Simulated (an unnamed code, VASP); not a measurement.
## NaF: VASP beside the unnamed code

File INCAR:

```
PREC = Accurate
ENCUT = 520
EDIFF = 1E-6
ISMEAR = 0
SIGMA = 0.02
LREAL = F
LASPH = T
NELM = 100
ALGO = Normal
ISIF = 2
LWAVE = F
LCHARG = F
GGA = PS
NBANDS = 14
```

The input KPOINTS:

```
Automatic mesh
0
Gamma
  8 8 8
```

File POSCAR:

```
NaF
1.0
    0.0000000000      2.3233000000      2.3233000000
    2.3233000000      0.0000000000      2.3233000000
    2.3233000000      2.3233000000      0.0000000000
Na F
1 1
Direct
    0.0299659966     -0.0170748504     -0.0171265011
    0.5000000000      0.5000000000      0.5000000000
```

Input for the unnamed code:

```yaml
crystal:
  lattice:
    - [0.0, 2.3233, 2.3233]
    - [2.3233, 0.0, 2.3233]
    - [2.3233, 2.3233, 0.0]
  atoms:
    - { symbol: Na, position: [0.0299659966, -0.0170748504, -0.0171265011] }
    - { symbol: F, position: [0.5, 0.5, 0.5] }
basis:
  ecutwfc: 420
kpoints:
  mp_grid: { grid: [8, 8, 8] }
hamiltonian:
  xc: pbesol
scf:
  occupations: { method: gaussian, width: 0.02 }
output:
  forces: true
  stress: true
  eigenvalues: true
```

Change from the starting cell: one atom moved.

Alike in both runs: task single point; functional PBEsol; k mesh 8 × 8 × 8; occupations gaussian, width 0.02 eV; no spin polarisation.

```csv
,VASP,unnamed code
version,VASP 6.6.1,unnamed code
potentials or method,"VASP PAW PBE potentials, release 64 (Na_pv, F)","scalar-relativistic, plane waves, PAW"
plane-wave cutoff (eV),520,420
valence electrons in the cell,14,16
```

VASP gave:

```
gap on the k mesh at the Fermi level (eV)                     : 6.12
least direct gap on the mesh (eV)                             : 6.12
pressure (GPa)                                                : -0.4
traceless stress, the component that is largest in VASP (GPa) : 0.40
rms of the force components (eV/Å)                            : 0.115
```

Q: Which values does the unnamed code return?

A: gap on the k mesh at the Fermi level (eV): 6.14; least direct gap on the mesh (eV): 6.14; pressure (GPa): -0.3; traceless stress, the component that is largest in VASP (GPa): 0.38; rms of the force components (eV/Å): 0.110.

VASP's potentials were made for PBE, not for PBEsol. Atom by atom the forces differ by 0.005 eV/Å (rms over components). VASP's potentials hold 14 valence electrons a cell and the unnamed code's 16, so a difference there can come from the potentials and not from the codes.

Run times:

|  | VASP | unnamed code |
| --- | --- | --- |
| wall time | not given | 11 s |
| run on | 1 core | 1 thread |
| processor | AMD EPYC 9R45 (Zen 5) | not recorded |
| launch command | `mpirun -np 1 vasp_std > vasp.out` | `dft run input.yaml --threads 1 --pin off --max-ram 1331MiB --backend cpu --events-out ev --progress --plain --runs-dir out` |

Each time is that of a single run on a shared host, so it is rough. A time includes anything else that the run computed. The unnamed code was a development build. These times show the scale of the cost.
